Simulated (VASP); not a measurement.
# TaN (P3m1) in VASP: single point with r2SCAN

Aim: the single point of TaN with r2SCAN.

All numbers are computed with VASP 6.6.1; they aren't measurements. Logs are shortened: lines on timing, memory, paths and dates and some standing lists are left out, and cuts for length are marked.

**1. The cell of the first run**

It takes space group P3m1 (No. 156, trigonal). Conventional cell: a = 2.938 Å, b = 2.938 Å, c = 2.883 Å, α = 90.00°, β = 90.00°, γ = 120.00°. Within 3.0 Å of Ta (site symmetry 3m) lie 6 N at 2.16 to 2.29 Å and 8 Ta at 2.88 to 2.94 Å. N (site symmetry 3m) has 6 Ta at 2.16 to 2.29 Å and 8 N at 2.88 to 2.94 Å within 3.0 Å.

**2. Single point, r2SCAN (atom 2 (N) moved by (+0.000, -0.100) A along y and z)**

Input file POSCAR:

```
TaN
1.0
    2.9379988584      0.0000000000      0.0000000000
   -1.4689994292      2.5443816477      0.0000000000
    0.0000000000      0.0000000000      2.8830000000
Ta N
1 1
Direct
    0.3333333333      0.6666666667      0.5000000000
    0.0000000000      0.0000000000     -0.0346860909
```

Input file INCAR.step1:

```
SYSTEM = TaN
  ALGO = Normal
  EDIFF = 1E-4
  ENCUT = 520
  GGA = PE
  ISMEAR = 0
  LASPH = .True.
  LCHARG = .False.
  LREAL = .False.
  LWAVE = .True.
  NBANDS = 15
  NELM = 100
  PREC = Accurate
  SIGMA = 0.15
```

Input file INCAR.step2:

```
SYSTEM = TaN
  ALGO = Normal
  EDIFF = 1E-6
  ENCUT = 520
  ISIF = 2
  ISMEAR = 0
  ISTART = 1
  LASPH = .True.
  LCHARG = .True.
  LELF = .True.
  LMIXTAU = .True.
  LREAL = .False.
  LVHAR = .True.
  LWAVE = .False.
  METAGGA = R2SCAN
  NBANDS = 15
  NELM = 100
  PREC = Accurate
  SIGMA = 0.15
```

Input file KPOINTS:

```
k-points
0
Gamma
  18 18 16
  0 0 0
```

Potentials or basis: VASP PAW PBE potentials, release 64 (Ta_pv, N).

On the command line:

```console
$ cat potpaw_PBE.64/Ta_pv/POTCAR potpaw_PBE.64/N/POTCAR > POTCAR
$ cp INCAR.step1 INCAR
$ mpirun -np 1 vasp_std > vasp.out
$ cp INCAR.step2 INCAR
$ mpirun -np 1 vasp_std > vasp.out
```

OUTCAR:

```text
SYSTEM = TaN
   EDIFF = 1E-6
   ENCUT = 520
   ISIF = 2
   ISMEAR = 0
   ISTART = 1
   LASPH = .True.
   LREAL = .False.
   METAGGA = R2SCAN
   NELM = 100
   PREC = Accurate

 ion  position               nearest neighbor table
   1  0.333  0.667  0.500-   2 2.16   2 2.16   2 2.16   2 2.29   2 2.29   2 2.29
   2  0.000  0.000  0.965-   1 2.16   1 2.16   1 2.16   1 2.29   1 2.29   1 2.29

  LATTYP: Found a hexagonal cell.
 ALAT       =     2.9379988584
 C/A-ratio  =     0.9812801635

  Lattice vectors:

 A1 = (   2.9379988584,   0.0000000000,   0.0000000000)
 A2 = (  -1.4689994292,   2.5443816477,   0.0000000000)
 A3 = (   0.0000000000,   0.0000000000,   2.8830000000)

Analysis of symmetry for initial positions (statically):
=====================================================================
 Subroutine PRICEL returns:
 Original cell was already a primitive cell.

 Routine SETGRP: Setting up the symmetry group for a
 hexagonal supercell.

 Subroutine GETGRP returns: Found  6 space group operations
 (whereof  6 operations were pure point group operations)
 out of a pool of 24 trial point group operations.

The static configuration has the point symmetry C_3v.

Analysis of symmetry for dynamics (positions and initial velocities):
=====================================================================
 Subroutine PRICEL returns:
 Original cell was already a primitive cell.

 Routine SETGRP: Setting up the symmetry group for a
 hexagonal supercell.

 Subroutine GETGRP returns: Found  6 space group operations
 (whereof  6 operations were pure point group operations)
 out of a pool of 24 trial point group operations.

The dynamic configuration has the point symmetry C_3v.

 Subroutine INISYM returns: Found  6 space group operations
 (whereof  6 operations are pure point group operations),
 and found     1 'primitive' translations

----------------------------------------------------------------------------------------

                                     Primitive cell

  volume of cell :      21.5516

  direct lattice vectors                    reciprocal lattice vectors
     2.937998858  0.000000000  0.000000000     0.340367729  0.196511400  0.000000000
    -1.468999429  2.544381648  0.000000000     0.000000000  0.393022800  0.000000000
     0.000000000  0.000000000  2.883000000     0.000000000  0.000000000  0.346860909

  length of vectors
     2.937998858  2.937998858  2.883000000     0.393022800  0.393022800  0.346860909

  position of ions in fractional coordinates (direct lattice)
     0.333333333  0.666666667  0.500000000
     0.000000000  0.000000000  0.965313909

[... 90 lines left out ...]
   EFERMI =   0.00;   METHOD = LEGACY
   ISMEAR =     0;   SIGMA  =   0.15  broadening in eV -4-tet -1-fermi 0-gaus
   EFERMI_NEDOS =   21; number of points for ismear=-14 and -15
   IALGO  =     38    algorithm
   IMIX   =      4    mixing-type and parameters
     AMIX     =   0.40;   BMIX     =  1.00
     AMIX_MAG =   1.60;   BMIX_MAG =  1.00
  volume/ion in A,a.u.               =      10.78        72.72
  Fermi-wavevector in a.u.,A,eV,Ry     =   1.482366  2.801265 29.897546  2.197408
  Thomas-Fermi vector in A             =   2.596161
   LORBIT       =      0    0 simple, 1 ext, 2 COOP (PROOUT), +10 PAW based schemes
   METAGGA = R2SCAN    functional components
   LHFCALC =     F    Hartree Fock is set to
   AEXX    =    0.0000 exact exchange contribution
   IVDW    =     0    specifies the selected vdW correction
   LEPSILON=     F    determine dielectric tensor
   LRPA    =     F    only Hartree local field effects (RPA)
 non-spin polarized calculation
 Gauss-broadening in eV      SIGMA  =   0.15
  energy-cutoff  :      520.00
  volume of cell :       21.55
 maximum number of plane-waves:       605
 NGX is ok and might be reduce to    24

 number of electron      16.0000002 magnetization

 Free energy of the ion-electron system (eV)
  ---------------------------------------------------
  ext. energy  EPLUGINS =         0.00000000
  ---------------------------------------------------
  free energy    TOTEN  =       -60.32323645 eV

  energy without entropy =      -60.32268172  energy(sigma->0) =      -60.32295908

 E-fermi :   8.2503     XC(G=0): -14.3405

 val. band max:        8.2366340147   @ k =   0.0000   0.0000   0.4375
 cond. band min:       8.3013864089   @ k =   0.0556   0.0000   0.5000
 fundamental gap:      0.0647523943
 Fermi energy:         8.2502978586

 k-point     1 :       0.0000    0.0000    0.0000
  band No.  band energies     occupation
      1     -27.9067      2.00000
      2     -27.6467      2.00000
      3     -27.6467      2.00000
      4     -10.5883      2.00000
      5       3.3172      2.00000
      6       3.3172      2.00000
      7       3.4393      2.00000
      8       5.5050      2.00000
      9      10.7016      0.00000
     10      11.8195      0.00000
     11      11.8195      0.00000
     12      12.7030      0.00000
     13      12.7030      0.00000
     14      18.8707      0.00000
[... 401 lines left out ...]
      2     -27.9625      2.00000
      3     -27.7575      2.00000
      4      -8.3197      2.00000
      5      -0.1791      2.00000
      6       2.8328      2.00000
      7       3.7537      2.00000
      8       5.7653      2.00000
      9      10.7179      0.00000
     10      11.3826      0.00000
     11      12.8770      0.00000
     12      14.5894      0.00000
     13      17.4546      0.00000
     14      18.8667      0.00000
     15      21.1819      0.00000

 [... further k-points ...]

------------------------ aborting loop because EDIFF is reached ----------------------------------------

  FORCE on cell =-STRESS in cart. coord.  units (eV):
  Direction    XX          YY          ZZ          XY          YZ          ZX
  --------------------------------------------------------------------------------------
  -------------------------------------------------------------------------------------
  Total        0.3953857      0.3953857      0.6388258      0.0000000      0.0000000      0.0000000
  in kB       29.3936149     29.3936149     47.4913494      0.0000000      0.0000000      0.0000000
  external PRESSURE =      35.4261931 kB  Pullay stress =       0.0000000 kB

 VOLUME and BASIS-vectors are now :
 -----------------------------------------------------------------------------
  energy-cutoff  :      520.00
  volume of cell :       21.55
      direct lattice vectors                 reciprocal lattice vectors
     2.937998858  0.000000000  0.000000000     0.340367729  0.196511400  0.000000000
    -1.468999429  2.544381648  0.000000000     0.000000000  0.393022800  0.000000000
     0.000000000  0.000000000  2.883000000     0.000000000  0.000000000  0.346860909

 POSITION                                       TOTAL-FORCE (eV/Angst)
 -----------------------------------------------------------------------------------
     -0.00000      1.69625      1.44150        -0.000000     -0.000000     -1.472695
      0.00000      0.00000      2.78300         0.000000      0.000000      1.472695
 -----------------------------------------------------------------------------------
    total drift:                                0.000000     -0.000000      0.000464

  FREE ENERGIE OF THE ION-ELECTRON SYSTEM (eV)
  ---------------------------------------------------
  free  energy   TOTEN  =       -60.3232364470 eV

  energy  without entropy=      -60.3226817227  energy(sigma->0) =      -60.32295908
```

OSZICAR.step1:

```text
N       E                     dE             d eps       ncg     rms          rms(c)
DAV:   1     0.919522668750E+02    0.91952E+02   -0.86914E+03 15660   0.113E+03
DAV:   2    -0.220723965782E+02   -0.11402E+03   -0.10737E+03 18985   0.307E+02
DAV:   3    -0.249045996268E+02   -0.28322E+01   -0.28189E+01 17767   0.456E+01
DAV:   4    -0.249164741574E+02   -0.11875E-01   -0.11871E-01 20560   0.319E+00
DAV:   5    -0.249165471026E+02   -0.72945E-04   -0.72940E-04 17963   0.234E-01    0.238E+01
DAV:   6    -0.224518554148E+02    0.24647E+01   -0.40727E+00 20485   0.238E+01    0.100E+01
DAV:   7    -0.223955035947E+02    0.56352E-01   -0.58434E-01 17382   0.619E+00    0.704E+00
DAV:   8    -0.223761761342E+02    0.19327E-01   -0.15455E-01 19440   0.335E+00    0.165E+00
DAV:   9    -0.223677639931E+02    0.84121E-02   -0.16832E-02 17382   0.109E+00    0.185E-01
DAV:  10    -0.223678339109E+02   -0.69918E-04   -0.12161E-03 19125   0.387E-01    0.998E-02
DAV:  11    -0.223677660059E+02    0.67905E-04   -0.79863E-05 10504   0.978E-02
   1 F= -.22367766E+02 E0= -.22367433E+02  d E =-.665410E-03
```

Run time: 9.4 min. Hardware: 1 thread of Intel Xeon 8259CL, shared host; peak memory 0.29 GiB.

What came out:

| Property | Result |
| --- | --- |
| Free energy | -60.3232 eV |
| Pressure | 3.5 GPa |
| Largest force | 1.473 eV/Å |
| Band gap on the k mesh | zero (bands 8 and 9 overlap by 0.48 eV) |

Forces on the atoms (eV/Å):
```
Ta   0.000  0.000 -1.473
N    0.000  0.000  1.473
```

Levels at points of the mesh, in eV from the Fermi level:
```tsv
k point	band 6	band 7	band 8	band 9	band 10	band 11
(0.00, 0.00, 0.00)	-4.93	-4.81	-2.75	2.45	3.57	3.57
(0.50, 0.00, 0.00)	-5.49	-3.57	-3.52	3.28	4.05	5.17
(0.00, 0.00, 0.50)	-4.11	-4.11	-0.05	-0.05	2.43	3.66
(0.50, 0.00, 0.50)	-6.44	-6.00	-0.53	4.40	5.42	6.09
```

Caveat: the cell differs from its parent crystal (atom 2 (N) moved by (+0.000, -0.100) A along y and z); the cell stands under pressure; the PAW data sets were made with another functional, which shifts forces and pressure a little; spin-orbit coupling is left out, which moves the levels of the heavy elements.

The gap in the log of VASP goes by the Fermi energy; the results here count the filled bands.